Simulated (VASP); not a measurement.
# As (Pm-3m) in VASP: further runs

The runs below take As through electric field gradients, with PBE.

Program: VASP 6.6.1. These are calculated values, not measurements. Logs are shortened: lines on timing, memory, paths and dates and some standing lists are left out, and cuts for length are marked.

## Step 1: The cell of the first run

The structure is cubic, space group Pm-3m (No. 221). The conventional cell has a = 2.674 Å, b = 2.674 Å, c = 2.674 Å, α = 90.00°, β = 90.00°, γ = 90.00°. As (site symmetry m-3m) has 6 As at 2.67 Å within 3.5 Å.

## Step 2: Electric field gradients, PBE (volume scaled by 0.9405)

The input, INCAR:

```
ALGO = Normal ; EDIFF = 1E-8
ENCUT = 520 ; GGA = PE
ISIF = 2 ; ISMEAR = -1
LASPH = True ; LCHARG = False
LEFG = True ; LREAL = False
LWAVE = False ; NBANDS = 8
NELM = 60 ; PREC = Accurate
SIGMA = 0.03
```

The input, KPOINTS:

```
k-points
0
Gamma
  13 13 13
```

The input, POSCAR:

```
As
1.0
    2.6740598527      0.0000000000      0.0000000000
    0.0000000000      2.6740598527      0.0000000000
    0.0000000000      0.0000000000      2.6740598527
As
1
Direct
    0.0000000000      0.0000000000      0.0000000000
```

Potentials or basis: VASP PAW PBE potentials, release 64 (As).

Command:

```
$ cat potpaw_PBE.64/As/POTCAR > POTCAR
$ mpirun -np 1 vasp_std > vasp.out
```

OUTCAR:

```text
EDIFF = 1E-8
   ENCUT = 520
   GGA = PE
   ISIF = 2
   ISMEAR = -1
   LASPH = True
   LREAL = False
   NELM = 60
   PREC = Accurate

 ion  position               nearest neighbor table
   1  0.000  0.000  0.000-

  LATTYP: Found a simple cubic cell.
 ALAT       =     2.6740598527

  Lattice vectors:

 A1 = (   2.6740598527,   0.0000000000,   0.0000000000)
 A2 = (   0.0000000000,   2.6740598527,   0.0000000000)
 A3 = (   0.0000000000,   0.0000000000,   2.6740598527)

Analysis of symmetry for initial positions (statically):
=====================================================================
 Subroutine PRICEL returns:
 Original cell was already a primitive cell.

 Routine SETGRP: Setting up the symmetry group for a
 simple cubic supercell.

 Subroutine GETGRP returns: Found 48 space group operations
 (whereof 48 operations were pure point group operations)
 out of a pool of 48 trial point group operations.

The static configuration has the point symmetry O_h .

Analysis of symmetry for dynamics (positions and initial velocities):
=====================================================================
 Subroutine PRICEL returns:
 Original cell was already a primitive cell.

 Routine SETGRP: Setting up the symmetry group for a
 simple cubic supercell.

 Subroutine GETGRP returns: Found 48 space group operations
 (whereof 48 operations were pure point group operations)
 out of a pool of 48 trial point group operations.

The dynamic configuration has the point symmetry O_h .

 Subroutine INISYM returns: Found 48 space group operations
 (whereof 48 operations are pure point group operations),
 and found     1 'primitive' translations

----------------------------------------------------------------------------------------

                                     Primitive cell

  volume of cell :      19.1211

  direct lattice vectors                    reciprocal lattice vectors
     2.674059853  0.000000000  0.000000000     0.373963208  0.000000000  0.000000000
     0.000000000  2.674059853  0.000000000     0.000000000  0.373963208  0.000000000
[... 118 lines left out ...]
 NGX is ok and might be reduce to    20
   NGX =  9   NGY =  9   NGZ =  9

 number of electron       5.0000001 magnetization

 Free energy of the ion-electron system (eV)
  ---------------------------------------------------
  ext. energy  EPLUGINS =         0.00000000
  ---------------------------------------------------
  free energy    TOTEN  =        -4.55188906 eV

  energy without entropy =       -4.55082738  energy(sigma->0) =       -4.55135822

 E-fermi :   6.4083     XC(G=0): -10.5805

 val. band max:        6.3758472760   @ k =   0.3077   0.2308   0.1538
 cond. band min:       6.4577097937   @ k =   0.3077   0.2308   0.2308
 fundamental gap:      0.0818625177
 Fermi energy:         6.4082968174

 k-point     1 :       0.0000    0.0000    0.0000
  band No.  band energies     occupation
      1      -8.9661      2.00000
      2      10.6047      0.00000
      3      10.6047      0.00000
      4      10.6047      0.00000
      5      14.8460      0.00000
      6      14.8460      0.00000
      7      17.1631      0.00000
      8      31.6646      0.00000
[... 243 lines left out ...]
 k-point    24 :       0.3846    0.3077    0.0000
  band No.  band energies     occupation
      1      -4.6992      2.00000
      2       1.9836      2.00000
      3       4.5380      2.00000
      4      12.4474      0.00000
      5      13.9738      0.00000
      6      20.0709      0.00000
      7      23.6144      0.00000
      8      24.9572      0.00000

 [... further k-points ...]

------------------------ aborting loop because EDIFF is reached ----------------------------------------

  FORCE on cell =-STRESS in cart. coord.  units (eV):
  Direction    XX          YY          ZZ          XY          YZ          ZX
  --------------------------------------------------------------------------------------
  -------------------------------------------------------------------------------------
  Total        0.7219393      0.7219393      0.7219393     -0.0000000      0.0000000     -0.0000000
  in kB       60.4919946     60.4919946     60.4919946     -0.0000000      0.0000000     -0.0000000
  external PRESSURE =      60.4919946 kB  Pullay stress =       0.0000000 kB

 VOLUME and BASIS-vectors are now :
 -----------------------------------------------------------------------------
  energy-cutoff  :      520.00
  volume of cell :       19.12
      direct lattice vectors                 reciprocal lattice vectors
     2.674059853  0.000000000  0.000000000     0.373963208  0.000000000  0.000000000
     0.000000000  2.674059853  0.000000000     0.000000000  0.373963208  0.000000000
     0.000000000  0.000000000  2.674059853     0.000000000  0.000000000  0.373963208

 POSITION                                       TOTAL-FORCE (eV/Angst)
 -----------------------------------------------------------------------------------
      0.00000      0.00000      0.00000         0.000000      0.000000      0.000000
 -----------------------------------------------------------------------------------
    total drift:                               -0.000000     -0.000000      0.000000

  FREE ENERGIE OF THE ION-ELECTRON SYSTEM (eV)
  ---------------------------------------------------
  free  energy   TOTEN  =        -4.5518890608 eV

  energy  without entropy=       -4.5508273751  energy(sigma->0) =       -4.55135822

 Electric field gradients (V/A^2)
---------------------------------------------------------------------
 ion       V_xx      V_yy      V_zz      V_xy      V_xz      V_yz
---------------------------------------------------------------------
   1      -0.000    -0.000    -0.000    -0.000    -0.000    -0.000
---------------------------------------------------------------------

 Electric field gradients after diagonalization (V/A^2)
 (convention: |V_zz| > |V_xx| > |V_yy|)
----------------------------------------------------------------------
 ion       V_xx      V_yy      V_zz     asymmetry (V_yy - V_xx)/ V_zz
----------------------------------------------------------------------
   1      -0.000    -0.000    -0.000      -0.114
----------------------------------------------------------------------

           NMR quadrupolar parameters

 Cq : quadrupolar parameter    Cq=e*Q*V_zz/h
 eta: asymmetry parameters     (V_yy - V_xx)/ V_zz
 Q  : nuclear electric quadrupole moment in mb (millibarn)
----------------------------------------------------------------------
 ion       Cq(MHz)       eta       Q (mb)
----------------------------------------------------------------------
   1      -0.000      -0.114       1.000
----------------------------------------------------------------------
```

stdout:

```text
POSCAR found type information on POSCAR As
 POSCAR found :  1 types and       1 ions
 scaLAPACK will be used
 LDA part: xc-table for (Slater+PW92), standard interpolation
 POSCAR, INCAR and KPOINTS ok, starting setup
 FFT: planning ... GRIDC
 FFT: planning ... GRID_SOFT
 FFT: planning ... GRID
 WAVECAR not read
 entering main loop
ion   1
```

Run time: 8 s. Hardware: 1 thread of AMD EPYC 7R43 (Zen 3), shared host; peak memory 0.09 GiB.

What came out:

```
Free energy : -4.5519 eV
Pressure    : 6.0 GPa
```

Levels at points of the mesh, in eV from the Fermi level:
```csv
k point,band 1,band 2,band 3,band 4,band 5
"(0.00, 0.00, 0.00)",-15.37,4.20,4.20,4.20,8.44
```

Caveat: without QUAD_EFG the Cq values of the log hold for a quadrupole moment of 1 mb, not for the nuclei.

## Step 3: Electric field gradients, PBE (volume scaled by 0.98)

The input, INCAR:

```
SYSTEM = As
PREC     = Accurate       ! precision mode
ENCUT    = 520            ! plane-wave cutoff, eV
EDIFF    = 1E-8           ! SCF threshold, eV
ISMEAR   = -1             ! smearing method
SIGMA    = 0.03           ! smearing width, eV
LREAL    = .FALSE.        ! projectors in reciprocal space
LASPH    = .TRUE.         ! aspherical terms in the spheres
NELM     = 60             ! most SCF steps
ALGO     = Normal         ! electronic algorithm
ISIF     = 2              ! what is computed and relaxed
LWAVE    = .FALSE.        ! write WAVECAR
LCHARG   = .FALSE.        ! write CHGCAR
GGA      = PE             ! functional
LEFG     = .TRUE.       
NBANDS   = 8              ! bands
```

The input, KPOINTS:

```
regular mesh
0
G
  13 13 13
  0 0 0
```

The input, POSCAR:

```
As
1.0
    2.7109835499      0.0000000000      0.0000000000
    0.0000000000      2.7109835499      0.0000000000
    0.0000000000      0.0000000000      2.7109835499
As
1
Direct
    0.0000000000      0.0000000000      0.0000000000
```

Potentials or basis: VASP PAW PBE potentials, release 64 (As).

Command:

```
$ cat potpaw_PBE.64/As/POTCAR > POTCAR
$ mpirun -np 1 vasp_std > vasp.out
```

OUTCAR:

```text
SYSTEM = As
   PREC = Accurate
   ENCUT = 520
   EDIFF = 1E-8
   ISMEAR = -1
   LREAL = .FALSE.
   LASPH = .TRUE.
   NELM = 60
   ISIF = 2
   GGA = PE

 ion  position               nearest neighbor table
   1  0.000  0.000  0.000-

  LATTYP: Found a simple cubic cell.
 ALAT       =     2.7109835499

  Lattice vectors:

 A1 = (   2.7109835499,   0.0000000000,   0.0000000000)
 A2 = (   0.0000000000,   2.7109835499,   0.0000000000)
 A3 = (   0.0000000000,   0.0000000000,   2.7109835499)

Analysis of symmetry for initial positions (statically):
=====================================================================
 Subroutine PRICEL returns:
 Original cell was already a primitive cell.

 Routine SETGRP: Setting up the symmetry group for a
 simple cubic supercell.

 Subroutine GETGRP returns: Found 48 space group operations
 (whereof 48 operations were pure point group operations)
 out of a pool of 48 trial point group operations.

The static configuration has the point symmetry O_h .

Analysis of symmetry for dynamics (positions and initial velocities):
=====================================================================
 Subroutine PRICEL returns:
 Original cell was already a primitive cell.

 Routine SETGRP: Setting up the symmetry group for a
 simple cubic supercell.

 Subroutine GETGRP returns: Found 48 space group operations
 (whereof 48 operations were pure point group operations)
 out of a pool of 48 trial point group operations.

The dynamic configuration has the point symmetry O_h .

 Subroutine INISYM returns: Found 48 space group operations
 (whereof 48 operations are pure point group operations),
[... 151 lines left out ...]
      2       9.9664      0.00000
      3       9.9664      0.00000
      4       9.9664      0.00000
      5      14.3321      0.00000
      6      14.3321      0.00000
      7      16.3229      0.00000
      8      30.6531      0.00000
[... 243 lines left out ...]
 k-point    24 :       0.3846    0.3077    0.0000
  band No.  band energies     occupation
      1      -5.0017      2.00000
      2       1.6986      2.00000
      3       4.1168      2.00000
      4      12.0016      0.00000
      5      13.1326      0.00000
      6      19.3082      0.00000
      7      22.8457      0.00000
      8      24.1498      0.00000

 [... further k-points ...]

------------------------ aborting loop because EDIFF is reached ----------------------------------------

  FORCE on cell =-STRESS in cart. coord.  units (eV):
  Direction    XX          YY          ZZ          XY          YZ          ZX
  --------------------------------------------------------------------------------------
  -------------------------------------------------------------------------------------
  Total        0.2415652      0.2415652      0.2415652      0.0000000      0.0000000      0.0000000
  in kB       19.4251442     19.4251442     19.4251442      0.0000000      0.0000000      0.0000000
  external PRESSURE =      19.4251442 kB  Pullay stress =       0.0000000 kB

 VOLUME and BASIS-vectors are now :
 -----------------------------------------------------------------------------
  energy-cutoff  :      520.00
  volume of cell :       19.92
      direct lattice vectors                 reciprocal lattice vectors
     2.710983550  0.000000000  0.000000000     0.368869815  0.000000000  0.000000000
     0.000000000  2.710983550  0.000000000     0.000000000  0.368869815  0.000000000
     0.000000000  0.000000000  2.710983550     0.000000000  0.000000000  0.368869815

 POSITION                                       TOTAL-FORCE (eV/Angst)
 -----------------------------------------------------------------------------------
      0.00000      0.00000      0.00000         0.000000      0.000000      0.000000
 -----------------------------------------------------------------------------------
    total drift:                               -0.000000      0.000000     -0.000000

  FREE ENERGIE OF THE ION-ELECTRON SYSTEM (eV)
  ---------------------------------------------------
  free  energy   TOTEN  =        -4.5715410270 eV

  energy  without entropy=       -4.5706428255  energy(sigma->0) =       -4.57109193

 Electric field gradients (V/A^2)
---------------------------------------------------------------------
 ion       V_xx      V_yy      V_zz      V_xy      V_xz      V_yz
---------------------------------------------------------------------
   1      -0.000    -0.000     0.000     0.000     0.000     0.000
---------------------------------------------------------------------

 Electric field gradients after diagonalization (V/A^2)
 (convention: |V_zz| > |V_xx| > |V_yy|)
----------------------------------------------------------------------
 ion       V_xx      V_yy      V_zz     asymmetry (V_yy - V_xx)/ V_zz
----------------------------------------------------------------------
   1      -0.000    -0.000     0.000       0.144
----------------------------------------------------------------------

           NMR quadrupolar parameters

 Cq : quadrupolar parameter    Cq=e*Q*V_zz/h
 eta: asymmetry parameters     (V_yy - V_xx)/ V_zz
 Q  : nuclear electric quadrupole moment in mb (millibarn)
----------------------------------------------------------------------
 ion       Cq(MHz)       eta       Q (mb)
----------------------------------------------------------------------
   1       0.000       0.144       1.000
----------------------------------------------------------------------
```

Run time: 8.1 s. Hardware: 1 thread of AMD EPYC 7R43 (Zen 3), shared host; peak memory 0.09 GiB.

Results:

```yaml
Free_energy: -4.5715 eV
Pressure: 1.9 GPa
```

Caveat: without QUAD_EFG the Cq values of the log hold for a quadrupole moment of 1 mb, not for the nuclei.

[end of part 1 of 2]
